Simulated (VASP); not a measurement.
A run of VASP 6.6.1 is set up as follows.

The input INCAR:

```
SYSTEM = V2O5
  PREC = Accurate
  ENCUT = 520
  EDIFF = 1E-6
  ISMEAR = 0
  SIGMA = 0.1
  LREAL = .False.
  LASPH = .True.
  NELM = 150
  ALGO = Normal
  ISIF = 2
  LWAVE = .False.
  LCHARG = .False.
  ISPIN = 2
  MAGMOM = -2 2 0 0 0 0 0
  LORBIT = 11
  LMAXMIX = 4
  GGA = PE
  NBANDS = 41
```

KPOINTS

```
regular mesh
0
Gamma
  3 3 4
  0 0 0
```

POSCAR

```
V2O5
1.0
    5.9084696056      0.0000000000      0.0000000000
   -2.9542348028      5.1168847760      0.0000000000
    0.0000000000      0.0000000000      4.7133684144
V O
2 5
Direct
    0.3333333333      0.6666666667      0.5715564076
    0.6666666667      0.3333333333      0.5715602228
    0.3333333333      0.6666666667      0.9084718720
   -0.0000002669      0.4999998666      0.4611553594
    0.5000001334      0.4999998666      0.4611553594
    0.5000001334      0.0000002669      0.4611553594
    0.6666666667      0.3333333333      0.9084756892
```

Potentials or basis: VASP PAW PBE potentials, release 64 (V_sv, O).

Run with:

```console
$ cat potpaw_PBE.64/V_sv/POTCAR potpaw_PBE.64/O/POTCAR > POTCAR
$ mpirun -np 1 vasp_std > vasp.out
```

(1) Estimate the band gap on the k mesh.

(2) Estimate the net moment.

(3) What does it give for the largest force?

(4) What does it give for the pressure?

Answers

(1) 2.70 eV (least direct gap 2.85 eV).

(2) 0.00 μB per cell.

(3) 0.456 eV/Å.

(4) 0.9 GPa.

Caveat: an odd mesh through Γ misses points on the zone boundary, where band edges can lie.

Timing: the PBE single point behind this (7 atoms in its input) needed 2.4 min (wall time) on one MPI rank of Intel Xeon Platinum 8259CL (Skylake/Cascade Lake). The host was shared with other jobs, which can slow a run.
